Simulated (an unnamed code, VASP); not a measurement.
Sb: VASP beside the unnamed code

Contents of INCAR:

```
PREC = Accurate ; ENCUT = 520
EDIFF = 1E-6 ; ISMEAR = -1
SIGMA = 0.05 ; LREAL = F
LASPH = T ; NELM = 60
ALGO = Normal ; ISIF = 2
LWAVE = F ; LCHARG = T
GGA = PE ; LELF = T
LVHAR = T ; NBANDS = 8
```

KPOINTS

```
Automatic mesh
0
Gamma
  19 19 19
```

File POSCAR:

```
Sb
1.0
   -1.5202795796      1.5202795796      2.4304000000
    1.5202795796     -1.5202795796      2.4304000000
    1.5202795796      1.5202795796     -2.4304000000
Sb
1
Direct
    0.0000000000      0.0000000000      0.0000000000
```

Input for the unnamed code:

```yaml
crystal:
  lattice:
    - [-1.5202795796, 1.5202795796, 2.4304]
    - [1.5202795796, -1.5202795796, 2.4304]
    - [1.5202795796, 1.5202795796, -2.4304]
  atoms:
    - { symbol: Sb, position: [0.0, 0.0, 0.0] }
kpoints:
  mp_grid: { grid: [19, 19, 19] }
scf:
  occupations: { method: fermi_dirac, width: 0.05 }
hamiltonian:
  xc: pbe
  pseudopotentials: { kind: all_electron, lapw: { basis_error: 0.00025 } }
output:
  forces: true
  stress: true
  eigenvalues: true
```

Change from the starting cell: z stretched by -2 % at fixed volume.

Alike in both runs: task single point; functional PBE; k mesh 19 × 19 × 19; occupations fermi-dirac, width 0.05 eV; no spin polarisation.

|  | VASP | unnamed code |
| --- | --- | --- |
| version | VASP 6.6.1 | unnamed code |
| potentials or method | VASP PAW PBE potentials, release 64 (Sb), cutoff 520 eV | all-electron LAPW, scalar-relativistic |

VASP gave:

- pressure (GPa): 18.9

Problem. Estimate the unnamed code's values.

Solution. Pressure (GPa): 19.0.

The unnamed code ran all-electron here, and VASP with PAW potentials.

Spin-orbit coupling is off throughout.

How long it took:

|  | VASP | unnamed code |
| --- | --- | --- |
| wall time | not given | 24 s |
| run on | 1 core | 1 thread |
| processor | virtual AMD Turin | Intel Xeon 6975P-C (Granite Rapids) |
| launch command | `mpirun -np 1 vasp_std > vasp.out` | `dft run input.yaml --threads 1 --pin off --max-ram 2048MiB --backend cpu --events-out ev --progress --plain --runs-dir out` |

Each run was timed once on a host shared with other jobs, which can slow it. A run may also have computed things that aren't shown. The unnamed code was a development build.
